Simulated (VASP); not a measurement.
TiCo3:

```
Ti Co
1.0
     3.57100    0.00000    0.00000
     0.00000    3.57100    0.00000
     0.00000    0.00000    3.57100
Ti Co
1 3
Direct
  0.00000 0.00000 0.00000
  0.00000 0.50000 0.50000
  0.50000 0.00000 0.50000
  0.50000 0.50000 0.00000
```

Program: VASP 6.6.1. Alike in all runs: task single point; level PBEsol; potentials or basis VASP PAW PBE potentials, release 64 (Ti_sv, Co); cell as given; k mesh 10 × 10 × 10; smearing fermi-dirac 0.05 eV.

Task: Order these runs on this cell by their pressure, lowest first.
A. spin off; cutoff (eV) 600
B. spin collinear, ferrimagnetic start; fixed moment (μB) 3.22; cutoff (eV) 520
C. spin collinear, ferrimagnetic start; fixed moment (μB) 2.84; cutoff (eV) 520

Result: A (-9.1 GPa), C (-3.6 GPa), B (-2.0 GPa).

Caveats: the PAW data sets were made with another functional, which shifts forces and pressure a little; the cell stands under tension (at least some runs); the total moment is fixed, so each spin has its own Fermi level and the state may be an excited one (at least some runs).

Timing: 3 timed runs behind this (PBEsol single point; inputs of 4 atoms) needed 46 s to 2.6 min of wall time each, on one MPI rank of Intel Xeon (Emerald Rapids) or Intel Xeon 6975P-C (Granite Rapids). Launch command: `mpirun -np 1 vasp_std > vasp.out`. The hosts were shared with other jobs.
